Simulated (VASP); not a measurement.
Crystal: Hf4Br.

```
CELL_PARAMETERS angstrom
3.42661 1.97835 3.07355
-3.42661 1.97835 3.07355
0.00000 -3.95670 3.07355
ATOMIC_POSITIONS crystal
Hf 0.50000 0.50000 0.50000
Hf 0.50000 0.50000 0.00000
Hf 0.00000 0.50000 0.50000
Hf 0.50000 0.00000 0.50000
Br 0.00000 0.00000 0.00000
```

The cell was generated, and may not be a known phase.

```yaml
Program: VASP 6.6.1
Task: relaxation of cell and atoms
Functional: PBE
Potentials_or_basis: VASP PAW PBE potentials, release 64 (Hf_pv, Br)
Cutoff: 600 eV
k_mesh: 3 × 3 × 3
Occupations: gaussian, width 0.1 eV
Spin: no spin polarisation
```

At the start: pressure 11.7 GPa; volume 25.00 Å³/atom.

Question: How do energy, volume and symmetry change on relaxing?

Answer: Over 26 steps the energy falls by 369.3 meV/atom and the volume is 29.42 Å³/atom (+17.7 %); space group R-3m (No. 166, to 0.1 Å) before and after.

Step by step:
```
step  energy change (eV)  largest force (eV/Å)  pressure (GPa)  volume (Å³)
   1              0.0000                0.0000           11.75       125.01
   2             -0.4938                0.0000           -4.19       161.20
   3             -0.6980                0.0000           -0.01       146.71
   4             -0.6978                0.0000           -0.18       147.17
   5             -0.7019                0.0000           -0.18       147.17
   6             -0.7148                0.0000           -0.17       147.16
   7             -0.7431                0.0000           -0.07       146.98
   8             -0.8295                0.0000            0.40       146.07
   9             -1.3221                0.0000            1.45       142.19
  10             -1.1016                0.0000           11.33       127.53
  11             -1.6464                0.0000            4.10       136.34
  12             -1.5954                0.0000            6.28       133.02
  13             -1.5959                0.0000            6.28       133.04
  14             -1.5973                0.0000            6.28       133.07
  15             -1.5997                0.0000            6.28       133.15
  16             -1.6025                0.0000            6.27       133.29
  17             -1.5991                0.0000            6.33       133.55
  18             -1.6027                0.0000            6.27       133.38
  19             -1.6059                0.0000            6.23       133.46
  20             -1.6153                0.0000            6.08       133.71
  21             -1.6335                0.0000            5.80       134.20
  22             -1.6675                0.0000            5.25       135.18
  23             -1.7260                0.0000            4.20       137.17
  24             -1.8070                0.0000            2.28       141.21
  25             -1.8393                0.0000           -0.88       149.52
  26             -1.8464                0.0000           -0.05       147.08
```

Final structure:
```xyz
5
Lattice="2.9849 1.7233 4.7656 -2.9849 1.7233 4.7656 0.0000 -3.4466 4.7656" Properties=species:S:1:pos:R:3 pbc="T T T"
Hf    0.0000    0.0000    7.1484
Hf    0.0000    1.7233    4.7656
Hf   -1.4924   -0.8617    4.7656
Hf    1.4924   -0.8617    4.7656
Br    0.0000    0.0000    0.0000
```

Caveat: the k points lie up to 0.43 Å⁻¹ apart in the final cell, too coarse for converged energies and pressures of a metal; the volume moved by over 15 % at a fixed basis, so the end points are rough.

Cost: the PBE cell relaxation behind this (5 atoms in its input) took 15 min of wall time on one MPI rank of Intel Xeon 8259CL. The command was `mpirun -np 1 vasp_std > vasp.out`. The host was shared, so the time is rough.
